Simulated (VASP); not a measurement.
# TaC (Fm-3m) in VASP: further runs, part 2 of 2

VASP 6.6.1. Earlier steps stand in the parts before.

## Step 5: Single point, BLYP+D3(BJ)

Contents of INCAR:

```
AGGAC    = 1.0          
AGGAX    = 1.0          
ALDAC    = 0.0          
ALDAX    = 1.0          
ALGO     = Normal         # electronic algorithm
EDIFF    = 1E-6           # SCF threshold, eV
ENCUT    = 600            # plane-wave cutoff, eV
GGA      = B5             # functional
GGA_COMPAT= False        
ISIF     = 2              # what is computed and relaxed
ISMEAR   = -1             # smearing method
IVDW     = 12             # dispersion correction
LASPH    = True           # aspherical terms in the spheres
LCHARG   = False          # write CHGCAR
LREAL    = False          # projectors in reciprocal space
LWAVE    = False          # write WAVECAR
NBANDS   = 14             # bands
NELM     = 120            # most SCF steps
PREC     = Accurate       # precision mode
SIGMA    = 0.05           # smearing width, eV
VDW_A1   = 0.4298       
VDW_A2   = 4.2359       
VDW_S6   = 1.0          
VDW_S8   = 2.6996
```

Contents of KPOINTS:

```
k-points
0
Gamma
  10 10 10
```

Contents of POSCAR:

```
TaC
1.0
    0.0000000000      2.2237575513      2.2237575513
    2.2237575513      0.0000000000      2.2237575513
    2.2237575513      2.2237575513      0.0000000000
Ta C
1 1
Direct
    0.0000000000      0.0000000000      0.0000000000
    0.5000000000      0.5000000000      0.5000000000
```

Potentials or basis: VASP PAW PBE potentials, release 64 (Ta_pv, C).

Started as:

```
$ cat potpaw_PBE.64/Ta_pv/POTCAR potpaw_PBE.64/C/POTCAR > POTCAR
$ mpirun -np 1 vasp_std > vasp.out
```

OUTCAR:

```text
EDIFF = 1E-6
   ENCUT = 600
   GGA = B5
   ISIF = 2
   ISMEAR = -1
   IVDW = 12
   LASPH = True
   LREAL = False
   NELM = 120
   PREC = Accurate
 IVDW          = 12

 ion  position               nearest neighbor table
   1  0.000  0.000  0.000-   2 2.22   2 2.22   2 2.22   2 2.22   2 2.22   2 2.22
   2  0.500  0.500  0.500-   1 2.22   1 2.22   1 2.22   1 2.22   1 2.22   1 2.22

  LATTYP: Found a face centered cubic cell.
 ALAT       =     4.4475151026

  Lattice vectors:

 A1 = (   0.0000000000,   2.2237575513,   2.2237575513)
 A2 = (   2.2237575513,   0.0000000000,   2.2237575513)
 A3 = (   2.2237575513,   2.2237575513,   0.0000000000)

Analysis of symmetry for initial positions (statically):
=====================================================================
 Subroutine PRICEL returns:
 Original cell was already a primitive cell.

 Routine SETGRP: Setting up the symmetry group for a
 face centered cubic supercell.

 Subroutine GETGRP returns: Found 48 space group operations
 (whereof 48 operations were pure point group operations)
 out of a pool of 48 trial point group operations.

The static configuration has the point symmetry O_h .

[... 176 lines left out ...]
      8       8.4393      1.99983
      9       8.4393      1.99983
     10       8.4393      1.99983
     11       9.6029      0.00000
     12       9.6029      0.00000
     13      15.7781      0.00000
     14      19.5557      0.00000
[... 377 lines left out ...]
      1     -26.5500      2.00000
      2     -26.2336      2.00000
      3     -26.2113      2.00000
      4      -3.4695      2.00000
      5       3.0546      2.00000
      6       4.7178      2.00000
      7       6.2628      2.00000
      8       7.1452      2.00000
      9      11.6678      0.00000
     10      12.8899      0.00000
     11      13.1168      0.00000
     12      16.2660      0.00000
     13      19.4122      0.00000
     14      21.2171      0.00000

 [... further k-points ...]

------------------------ aborting loop because EDIFF is reached ----------------------------------------

 Edisp (eV)   -2.17185

 E8    (eV) :    -1.6487

  FORCE on cell =-STRESS in cart. coord.  units (eV):
  Direction    XX          YY          ZZ          XY          YZ          ZX
  --------------------------------------------------------------------------------------
  -------------------------------------------------------------------------------------
  Total       0.28661     0.28661     0.28661     0.00000     0.00000     0.00000
  in kB      20.87918    20.87918    20.87918     0.00000     0.00000     0.00000
  external pressure =       20.88 kB  Pullay stress =        0.00 kB

 VOLUME and BASIS-vectors are now :
 -----------------------------------------------------------------------------
  energy-cutoff  :      600.00
  volume of cell :       21.99
      direct lattice vectors                 reciprocal lattice vectors
     0.000000000  2.223757551  2.223757551    -0.224844655  0.224844655  0.224844655
     2.223757551  0.000000000  2.223757551     0.224844655 -0.224844655  0.224844655
     2.223757551  2.223757551  0.000000000     0.224844655  0.224844655 -0.224844655

 POSITION                                       TOTAL-FORCE (eV/Angst)
 -----------------------------------------------------------------------------------
      0.00000      0.00000      0.00000         0.000000      0.000000      0.000000
      2.22376      2.22376      2.22376        -0.000000     -0.000000     -0.000000
 -----------------------------------------------------------------------------------
    total drift:                                0.000000      0.000000      0.000000

  FREE ENERGIE OF THE ION-ELECTRON SYSTEM (eV)
  ---------------------------------------------------
  free  energy   TOTEN  =       -22.0748974850 eV

  energy  without entropy=      -22.0726365696  energy(sigma->0) =      -22.07376703
```

OSZICAR:

```text
N       E                     dE             d eps       ncg     rms          rms(c)
DAV:   1     0.905373708376E+02    0.90537E+02   -0.85534E+03  1316   0.117E+03
DAV:   2    -0.210208453237E+02   -0.11156E+03   -0.10669E+03  1562   0.307E+02
DAV:   3    -0.239659089391E+02   -0.29451E+01   -0.29135E+01  1652   0.448E+01
DAV:   4    -0.239846281279E+02   -0.18719E-01   -0.18716E-01  1466   0.387E+00
DAV:   5    -0.239847358276E+02   -0.10770E-03   -0.10770E-03  1580   0.276E-01    0.245E+01
DAV:   6    -0.199283973364E+02    0.40563E+01   -0.98596E+00  1510   0.278E+01    0.823E+00
DAV:   7    -0.199247860999E+02    0.36112E-02   -0.69173E-01  1718   0.578E+00    0.602E+00
DAV:   8    -0.199161407556E+02    0.86453E-02   -0.14267E-01  1604   0.285E+00    0.211E+00
DAV:   9    -0.199028139594E+02    0.13327E-01   -0.24898E-02  1508   0.105E+00    0.147E-01
DAV:  10    -0.199030389080E+02   -0.22495E-03   -0.21538E-03  1694   0.370E-01    0.497E-02
DAV:  11    -0.199030438785E+02   -0.49705E-05   -0.20324E-05  1550   0.460E-02    0.139E-02
DAV:  12    -0.199030427671E+02    0.11114E-05   -0.36189E-06  1496   0.178E-02    0.715E-03
DAV:  13    -0.199030429089E+02   -0.14180E-06   -0.28991E-07   964   0.514E-03
   1 F= -.22074897E+02 E0= -.22073767E+02  d E =-.226092E-02
```

stdout:

```text
POSCAR found type information on POSCAR TaC
 POSCAR found :  2 types and       2 ions
 scaLAPACK will be used
 -----------------------------------------------------------------------------
|                                                                             |
|                                                                             |
|     You enforced a specific xc type in the INCAR file but a different       |
|     I HOPE YOU KNOW WHAT YOU ARE DOING!                                     |
|                                                                             |
 -----------------------------------------------------------------------------

 LDA part: xc-table for (Slater(with rela. corr.)+VWN5), standard interpolation
 POSCAR, INCAR and KPOINTS ok, starting setup
 FFT: planning ... GRIDC
 FFT: planning ... GRID_SOFT
 FFT: planning ... GRID
 WAVECAR not read
 entering main loop
```

It took 25 s on 1 thread of Intel Xeon 6975P-C, shared host; peak memory 0.18 GiB.

What came out:

| Item | Value |
| --- | --- |
| Free energy | -22.0749 eV |
| Pressure | 2.1 GPa |
| Dispersion energy per atom | -1.086 eV |

Caveat: the PAW data sets were made with another functional, which shifts forces and pressure a little; spin-orbit coupling is left out, which moves the levels of the heavy elements; pairwise dispersion overbinds metals, which lowers pressure and volume.

## Step 6: Relaxation of cell and atoms, BLYP+D3(BJ)

Contents of INCAR:

```
PREC = Accurate
ENCUT = 600
EDIFF = 1E-7
ISMEAR = -1
SIGMA = 0.05
LREAL = F
LASPH = T
NELM = 120
ALGO = Normal
ISIF = 3
LWAVE = F
LCHARG = F
GGA = B5
ALDAX = 1.0
AGGAX = 1.0
AGGAC = 1.0
ALDAC = 0.0
IVDW = 12
VDW_S6 = 1.0
VDW_S8 = 2.6996
VDW_A1 = 0.4298
VDW_A2 = 4.2359
IBRION = 2
NSW = 80
EDIFFG = -0.005
GGA_COMPAT = F
NELMIN = 4
```

Contents of KPOINTS:

```
Automatic mesh
0
Gamma
  10 10 10
```

Contents of POSCAR:

```
TaC
1.0
    0.0000000000      2.2230000000      2.2230000000
    2.2230000000      0.0000000000      2.2230000000
    2.2230000000      2.2230000000      0.0000000000
Ta C
1 1
Direct
    0.0000000000      0.0000000000      0.0000000000
    0.5000000000      0.5000000000      0.5000000000
```

Potentials or basis: VASP PAW PBE potentials, release 64 (Ta_pv, C).

Started as:

```
$ cat potpaw_PBE.64/Ta_pv/POTCAR potpaw_PBE.64/C/POTCAR > POTCAR
$ mpirun -np 1 vasp_std > vasp.out
```

Wall time 51 s (1 thread of Intel Xeon 6975P-C, shared host); peak memory 0.18 GiB.

Results (log left out):

```
Free energy                            : -22.0758 eV
Relaxed volume                         : 11.07 Å³/atom
Relaxed cell                           : a = 3.151 Å, b = 3.151 Å, c = 3.151 Å, α = 60.00°, β = 60.00°, γ = 60.00°
Space group after relaxing (to 0.05 Å) : Fm-3m (No. 225)
Energy gained by relaxing              : 0.6 meV/atom
Ionic steps                            : 3
Pressure after relaxing                : 0.0 GPa
Dispersion energy per atom             : -1.079 eV
```

The path:
```csv
step,energy change (eV),largest force (eV/Å),pressure (GPa),volume (Å³)
1,0.0000,0.0000,2.44,21.97
2,0.0052,0.0000,-5.39,22.51
3,-0.0012,0.0000,-0.01,22.13
```

Final structure:
```cif
data_structure
_symmetry_space_group_name_H-M 'P 1'
_symmetry_Int_Tables_number 1
_cell_length_a 3.1514
_cell_length_b 3.1514
_cell_length_c 3.1514
_cell_angle_alpha 60.000
_cell_angle_beta 60.000
_cell_angle_gamma 60.000
_cell_volume 22.13
loop_
_atom_site_label
_atom_site_type_symbol
_atom_site_fract_x
_atom_site_fract_y
_atom_site_fract_z
_atom_site_occupancy
Ta1 Ta 0.00000 0.00000 0.00000 1
C1 C 0.50000 0.50000 0.50000 1
```

Levels at points of the mesh, in eV from the Fermi level:
| k point | band 4 | band 5 | band 6 | band 7 | band 8 | band 9 | band 10 | band 11 |
| --- | --- | --- | --- | --- | --- | --- | --- | --- |
| (0.00, 0.00, 0.00) | -14.61 | -1.26 | -1.26 | -1.26 | -0.47 | -0.47 | -0.47 | 0.69 |
| (0.50, 0.00, 0.00) | -10.26 | -8.51 | -5.43 | -5.43 | 2.68 | 2.68 | 3.68 | 5.85 |
| (0.50, 0.50, 0.00) | -12.63 | -4.37 | -4.35 | -1.68 | -1.68 | 2.59 | 4.01 | 4.01 |

Caveat: the PAW data sets were made with another functional, which shifts forces and pressure a little; spin-orbit coupling is left out, which moves the levels of the heavy elements; pairwise dispersion overbinds metals, which lowers pressure and volume.

## Step 7: Overview

| task | level | cell | k mesh | smearing | gap on the mesh (eV) | pressure (GPa) |
| --- | --- | --- | --- | --- | --- | --- |
| single point | PBE | a = 3.144 Å, angles 60.0°, 2 atoms | 6 × 6 × 6 | fermi-dirac 0.04 eV | none | 7.2 |
| single point | PBE | a = 3.144 Å, angles 60.0°, 2 atoms | 10 × 10 × 10 | gaussian 0.023 eV | none | 7.2 |
| single point | revPBE | a = 3.144 Å, angles 60.0°, 2 atoms | 10 × 10 × 10 | fermi-dirac 0.05 eV | none | 10.3 |
| single point | BLYP+D3(BJ) | a = 3.145 Å, angles 60.0°, 2 atoms | 10 × 10 × 10 | fermi-dirac 0.05 eV | none | 2.1 |
| relaxation of cell and atoms | BLYP+D3(BJ) | relaxed from a = 3.144 Å, angles 60.0°, 2 atoms | 10 × 10 × 10 | fermi-dirac 0.05 eV | none | 0.0 |

Alike in all rows: potentials or basis VASP PAW PBE potentials, release 64 (Ta_pv, C); no spin polarisation; cutoff (eV) 600.

Caveats: some runs use coarse meshes; spin-orbit coupling is left out, which moves the levels of the heavy elements; the PAW data sets were made with another functional, which shifts forces and pressure a little (some runs); pairwise dispersion overbinds metals, which lowers pressure and volume (some runs).

Total energies depend on the potentials used, so only differences within one code and one set of settings carry meaning.
